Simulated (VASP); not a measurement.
Here is a VASP 6.6.1 calculation.

File INCAR:

```
SYSTEM = Cl
ALGO = Normal
EDIFF = 1E-6
ENCUT = 500
GGA = PE
GGA_COMPAT = .FALSE.
ISIF = 2
ISMEAR = -1
LASPH = .TRUE.
LCHARG = .FALSE.
LREAL = .FALSE.
LWAVE = .FALSE.
NBANDS = 38
NELM = 120
PREC = Accurate
SIGMA = 0.1
```

The input KPOINTS:

```
k-points
0
G
  2 2 2
  0 0 0
```

File POSCAR:

```
Cl
1.0
    6.4638581400      0.0000000000      0.0000000000
    0.0000000000      6.4638581400      0.0000000000
    0.0000000000      0.0000000000      6.4638581400
Cl
8
Direct
    0.5000000000      0.5000000000      0.0000000000
    0.0000000000      0.0000000000      0.0000000000
    0.5000000000      0.0000000000      0.5000000000
    0.0000000000      0.5000000000      0.5000000000
    0.7500000000      0.2500000000      0.2500000000
    0.2500000000      0.7500000000      0.2500000000
    0.7500000000      0.7500000000      0.7500000000
    0.2500000000      0.2500000000      0.7500000000
```

Potentials or basis: VASP PAW PBE potentials, release 64 (Cl).

The run is started by

```sh
$ cat potpaw_PBE.64/Cl/POTCAR > POTCAR
$ mpirun -np 1 vasp_std > vasp.out
```

(1) Estimate the pressure.

(2) What does it give for the band gap on the k mesh?

## Answers

(1) 0.1 GPa.

(2) zero (bands 28 and 29 overlap by 0.48 eV).

Caveat: the k points lie up to 0.49 Å⁻¹ apart.

Timing: the PBE single point behind this (8 atoms in its input) took 34 s (wall time) on one MPI rank of Intel Xeon 8481C. The host was shared with other jobs.
